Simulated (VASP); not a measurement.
## InGaPdSe2: relaxation of cell and atoms with PBE

InGaPdSe2:

```xyz
5
Lattice="5.4445 0.0000 0.0000 0.0000 5.4445 0.0000 0.0000 0.0000 4.8917" Properties=species:S:1:pos:R:3 pbc="T T T"
In    0.0000    0.0000    0.0000
Ga    2.7222    2.7222    2.4459
Pd    2.7222    2.7222    0.0000
Se    2.7222    0.0000    0.0000
Se    0.0000    2.7222    0.0000
```

The cell was generated, and may not be a known phase.

- Program: VASP 6.6.1
- Task: relaxation of cell and atoms
- Functional: PBE
- Potentials or basis: VASP PAW PBE potentials, release 64 (In_d, Ga_d, Pd, Se)
- Cutoff: 500 eV
- k mesh: 6 × 6 × 6
- Occupations: gaussian, width 0.1 eV
- Spin: no spin polarisation
- Dipole correction: no
- Further INCAR settings: ALGO = Normal; EDIFF = 1e-07; IBRION = 2; EDIFFG = -0.01; NSW = 100; ISIF = 3

```json
{
 "Relaxed volume": "29.16 Å³/atom",
 "Relaxed cell": "a = 5.456 Å, b = 5.456 Å, c = 4.898 Å, α = 90.00°, β = 90.00°, γ = 90.00°",
 "Space group after relaxing (to 0.1 Å)": "P4/mmm (No. 123)",
 "Energy gained by relaxing": "0.2 meV/atom",
 "Ionic steps": "3",
 "Pressure after relaxing": "0.0 GPa",
 "Band gap on the k mesh": "zero (bands 24 and 25 overlap by 3.08 eV)"
}
```

The path:
| step | energy change (eV) | largest force (eV/Å) | pressure (GPa) | volume (Å³) |
| --- | --- | --- | --- | --- |
| 1 | 0.0000 | 0.0000 | 0.29 | 145.00 |
| 2 | -0.0007 | 0.0000 | -0.08 | 146.09 |
| 3 | -0.0008 | 0.0000 | 0.00 | 145.82 |

Final structure:
```xyz
5
Lattice="5.4563 0.0000 0.0000 0.0000 5.4563 0.0000 0.0000 0.0000 4.8981" Properties=species:S:1:pos:R:3 pbc="T T T"
In    0.0000    0.0000    0.0000
Ga    2.7281    2.7281    2.4491
Pd    2.7281    2.7281    0.0000
Se    2.7281    0.0000    0.0000
Se    0.0000    2.7281    0.0000
```

Levels at points of the mesh, in eV from the Fermi level:
| k point | band 20 | band 21 | band 22 | band 23 | band 24 | band 25 | band 26 | band 27 | band 28 |
| --- | --- | --- | --- | --- | --- | --- | --- | --- | --- |
| (0.00, 0.00, 0.00) | -2.55 | -2.15 | -2.15 | -2.12 | -1.46 | -1.31 | 2.09 | 2.75 | 2.75 |
| (0.50, 0.00, 0.00) | -2.05 | -1.85 | -1.83 | -1.14 | 0.78 | 1.03 | 1.10 | 1.59 | 2.84 |
| (0.50, 0.50, 0.00) | -1.13 | -0.91 | -0.91 | 0.61 | 0.65 | 0.91 | 0.91 | 1.74 | 1.98 |
| (0.00, 0.00, 0.50) | -2.54 | -2.12 | -1.99 | -1.99 | -1.96 | -1.81 | 0.07 | 2.39 | 2.39 |
| (0.50, 0.00, 0.50) | -2.81 | -1.82 | -1.60 | -1.59 | -1.52 | 1.36 | 1.50 | 2.67 | 3.12 |
| (0.50, 0.50, 0.50) | -2.18 | -1.32 | -1.32 | -1.10 | 0.14 | 1.78 | 3.05 | 3.05 | 3.42 |

Run time: 11 min on 1 thread of Oxide Virtual Turin-like Processor (shared host), peak memory 0.34 GiB.

Caveat: spin-orbit coupling is left out, which moves the levels of the heavy elements.
